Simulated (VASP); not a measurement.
A run of VASP 6.6.1:

File INCAR:

```
SYSTEM = Be2SeO4
  PREC = Accurate
  ENCUT = 600
  EDIFF = 1E-6
  ISMEAR = 0
  SIGMA = 0.15
  LREAL = .FALSE.
  LASPH = .TRUE.
  NELM = 120
  ALGO = Normal
  ISIF = 2
  LWAVE = .FALSE.
  LCHARG = .TRUE.
  GGA = PE
  LELF = .TRUE.
  LVHAR = .TRUE.
  NBANDS = 47
  GGA_COMPAT = .FALSE.
```

The input KPOINTS:

```
Automatic mesh
0
G
  3 3 3
  0 0 0
```

POSCAR

```
Be2SeO4
1.0
    0.0000000000      3.9799626454      3.9799626454
    3.9799626454      0.0000000000      3.9799626454
    3.9799626454      3.9799626454      0.0000000000
Be Se O
4 2 8
Direct
    0.1250000000      0.1250000000      0.1250000000
    0.1250000000      0.6250000000      0.1250000000
    0.6250000000      0.1250000000      0.1250000000
    0.1250000000      0.1250000000      0.6250000000
    0.7500000000      0.7500000000      0.7500000000
    0.5000000000      0.5000000000      0.5000000000
    0.8915485352      0.8915485352      0.3253543944
    0.8915485352      0.3253543944      0.8915485352
    0.3253543944      0.8915485352      0.8915485352
    0.8915485352      0.8915485352      0.8915485352
    0.3584514648      0.9246456056      0.3584514648
    0.9246456056      0.3584514648      0.3584514648
    0.3584514648      0.3584514648      0.3584514648
    0.3584514648      0.3584514648      0.9246456056
```

Potentials or basis: VASP PAW PBE potentials, release 64 (Be, Se, O).

Run with:

```sh
$ cat potpaw_PBE.64/Be/POTCAR potpaw_PBE.64/Se/POTCAR potpaw_PBE.64/O/POTCAR > POTCAR
$ mpirun -np 1 vasp_std > vasp.out
```

Hardware: 1 thread of Intel Xeon 8481C, on a shared host.

**Question.** Estimate the wall time of this run.

**Answer.** Run time: 55 s on 1 thread of Intel Xeon 8481C, with other jobs on the host, peak memory 0.32 GiB. Counts: scf iterations 14, k points 4.
